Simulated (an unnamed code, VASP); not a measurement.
# Two plane-wave programs on Ti3O4

```xyz
7
Lattice="5.5014 0.0000 0.0000 -2.7507 4.7644 0.0000 0.0000 0.0000 3.6679" Properties=species:S:1:pos:R:3 pbc="T T T"
Ti    2.7507    0.0000    0.0000
Ti   -1.3754    2.3822    0.0000
Ti    1.3754    2.3822    0.0000
O     2.7507    0.0000    1.8339
O    -1.3754    2.3822    1.8339
O     1.3754    2.3822    1.8339
O     0.0000    0.0000    0.0000
```

Alike in both runs: task relaxation of cell and atoms; functional PBE; k mesh 6 × 6 × 6; occupations gaussian, width 0.1 eV; no spin polarisation.

|  | VASP | unnamed code |
| --- | --- | --- |
| version | VASP 6.6.1 | unnamed code |
| potentials or method | VASP PAW PBE potentials, release 64 (Ti_sv, O), cutoff 600 eV | scalar-relativistic, plane waves, PAW |
| valence electrons in the cell | 60 | 60 |

VASP gave:

| Quantity | Value |
| --- | --- |
| gap on the k mesh at the Fermi level, each at its own relaxed structure (eV) | none |
| relaxed volume (Å³/atom) | 13.74 |
| relaxed cell length with the largest relative difference (Å) | 5.501 |

Estimate the unnamed code's values.

gap on the k mesh at the Fermi level, each at its own relaxed structure (eV): none; relaxed volume (Å³/atom): 13.77; relaxed cell length with the largest relative difference (Å): 5.510.

A gap of «none» marks a metal or a gap that the smearing closes.

How long it took:

|  | VASP | unnamed code |
| --- | --- | --- |
| wall time | not given | 9.5 s |
| run on | 1 core | 1 thread |
| processor | Intel Xeon 8259CL | Intel Xeon 6975P-C (Granite Rapids) |
| launch command | `mpirun -np 1 vasp_std > vasp.out` | `dft run input.yaml --threads 1 --pin off --max-ram 2560MiB --backend cpu --events-out ev --progress --plain --runs-dir out` |

Each run was timed once on a host shared with other jobs, which can slow it. The unnamed code's time covers its whole relaxation, of 3 steps. The unnamed code was a development build. These times show the scale of the cost.
